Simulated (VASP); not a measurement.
Runs of VASP 6.6.1 on TaC. The structure is that of space group Fm-3m (No. 225), or close to it. The cells are those of the table. 

| task | level | potentials or basis | U | cell | cutoff (eV) | smearing | gap on the mesh (eV) | pressure (GPa) |
| --- | --- | --- | --- | --- | --- | --- | --- | --- |
| relaxation of cell and atoms | BLYP+D4 | VASP PAW PBE potentials, release 64 (Ta_pv, C) | - | relaxed from a = 3.144 Å, angles 60.0°, 2 atoms | 600 | fermi-dirac 0.05 eV | none | 0.0 |
| single point | RPBE+D4 | VASP PAW PBE potentials, release 64 (Ta_pv, C) | - | a = 3.150 Å, angles 60.0°, 2 atoms | 600 | fermi-dirac 0.05 eV | none | (a) |
| single point | LDA | VASP PAW LDA potentials, release 64 (Ta_sv_GW, C) | - | a = 3.080 Å, angles 60.0°, 2 atoms | 700 | fermi-dirac 0.05 eV | none | 16.8 |
| single point | PBE+U | VASP PAW PBE potentials, release 64 (Ta_pv, C) | Ta d U = 4.0 eV | a = 3.144 Å, angles 60.0°, 2 atoms | 600 | methfessel-paxton 0.05 eV | none | 19.2 |

Alike in all rows: no spin polarisation.

Question: Estimate the missing entries.

Answer: (a) 0.5.

Caveats: spin-orbit coupling is left out, which moves the levels of the heavy elements; an odd number of electrons without spin polarisation forces a metal; a magnetic or distorted state may lie lower; the PAW data sets were made with another functional, which shifts forces and pressure a little (at least some runs); the cell stands under pressure (at least some runs); U without spin polarisation on a metal has little footing (at least some runs); the U is typed as a test and isn't derived for this compound (at least some runs).

A k mesh can miss the band edges, and the runs leave out spin-orbit coupling on Ta.

A gap of «none» marks levels without a gap at the run's occupations.

The runs don't all hold the same shells in valence.

Wall time of the runs with 2 atoms in the input: LDA single point, 17 s; RPBE+D4 single point, 33 s; PBE+U single point, 44 s; BLYP+D4 cell relaxation, 2.1 min. They ran on one MPI rank of Intel Xeon 8259CL or Intel Xeon Platinum 8488C (Sapphire Rapids). Launch command: `mpirun -np 1 vasp_std > vasp.out`. The times give a sense of scale, and aren't a controlled comparison. The hosts were shared with other jobs, which can slow a run.
